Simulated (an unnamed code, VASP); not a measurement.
BAs in VASP and in the unnamed code

```
B As
1.0
     0.01938    2.38732    2.38732
     2.38732    0.01938    2.38732
     2.38732    2.38732    0.01938
B As
1 1
Direct
  0.00034 0.00034 0.00034
  0.24966 0.24966 0.24966
```

Change from the starting cell: epitaxial_111 strain -1.0%.

Alike in both runs: task single point; functional PBE; k mesh 10 × 10 × 10; occupations fermi-dirac, width 0.02 eV; no spin polarisation.

|  | VASP | unnamed code |
| --- | --- | --- |
| version | VASP 6.6.1 | unnamed code |
| potentials or method | VASP PAW PBE potentials, release 64 (B, As) | plane waves, PAW |
| plane-wave cutoff (eV) | 520 | 420 |
| valence electrons in the cell | 8 | 18 |

VASP gave:

- gap on the k mesh at the Fermi level (eV): 1.12
- pressure (GPa): 5.5
- traceless stress, the component that is largest in VASP (GPa): -1.29
- rms of the force components (eV/Å): 0.009

Task: What did the unnamed code give for the same quantities?

Result: gap on the k mesh at the Fermi level (eV): 1.13; pressure (GPa): 4.8; traceless stress, the component that is largest in VASP (GPa): -1.28; rms of the force components (eV/Å): 0.006.

Atom by atom the forces differ by 0.002 eV/Å (rms over components). With one functional, cell and mesh, what is left measures potentials, basis and numerics. VASP's potentials hold 8 valence electrons a cell and the unnamed code's 18, so a difference there can come from the potentials and not from the codes.

Cost of the runs:

|  | VASP | unnamed code |
| --- | --- | --- |
| wall time | not given | 1.9 s |
| run on | 1 core | 2 threads |
| processor | Intel Xeon 8259CL | AMD EPYC 7R13 (Zen 3) |
| launch command | `mpirun -np 1 vasp_std > vasp.out` | `dft run input.yaml --threads 2 --pin off --max-ram 29491MiB --backend cpu --events-out ev --progress --plain --runs-dir out` |

Each run was timed once on a shared host, so it is rough. A time includes anything else that the run computed. The unnamed code was a development build.
